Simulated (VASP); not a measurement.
Crystal: LiPb.

```
Li Pb
1.0
     3.52200    0.00000    0.00000
     0.00000    3.52200    0.00000
     0.00000    0.00000    3.52200
Li Pb
1 1
Direct
  0.50000 0.50000 0.50000
  0.00000 0.00000 0.00000
```

- Program: VASP 6.6.1
- Task: relaxation of cell and atoms
- Functional: LDA
- Potentials or basis: VASP PAW LDA potentials, release 64 (Li_sv, Pb_d)
- Cutoff: 750 eV
- k mesh: 5 × 5 × 5
- Occupations: fermi-dirac, width 0.1 eV
- Spin: no spin polarisation

At the start: pressure -2.2 GPa; volume 21.84 Å³/atom.

Problem. How do energy, volume and symmetry change on relaxing?

Solution. Over 3 steps the energy falls by 10.5 meV/atom and the volume is 20.45 Å³/atom (-6.4 %); space group Pm-3m (No. 221, to 0.1 Å) before and after.

The path:
```tsv
step	energy change (eV)	largest force (eV/Å)	pressure (GPa)	volume (Å³)
1	0.0000	0.0000	-2.21	43.69
2	-0.0184	0.0000	-0.86	41.81
3	-0.0210	0.0000	-0.06	40.90
```

Final structure:
```xyz
2
Lattice="3.4455 0.0000 0.0000 0.0000 3.4455 0.0000 0.0000 0.0000 3.4455" Properties=species:S:1:pos:R:3 pbc="T T T"
Li    1.7227    1.7227    1.7227
Pb    0.0000    0.0000    0.0000
```

Time and hardware: the LDA cell relaxation behind this (2 atoms in its input) needed 13 s of wall time on one MPI rank of Intel Xeon 8481C. Launch command: `mpirun -np 1 vasp_std > vasp.out`. The host was shared with other jobs.
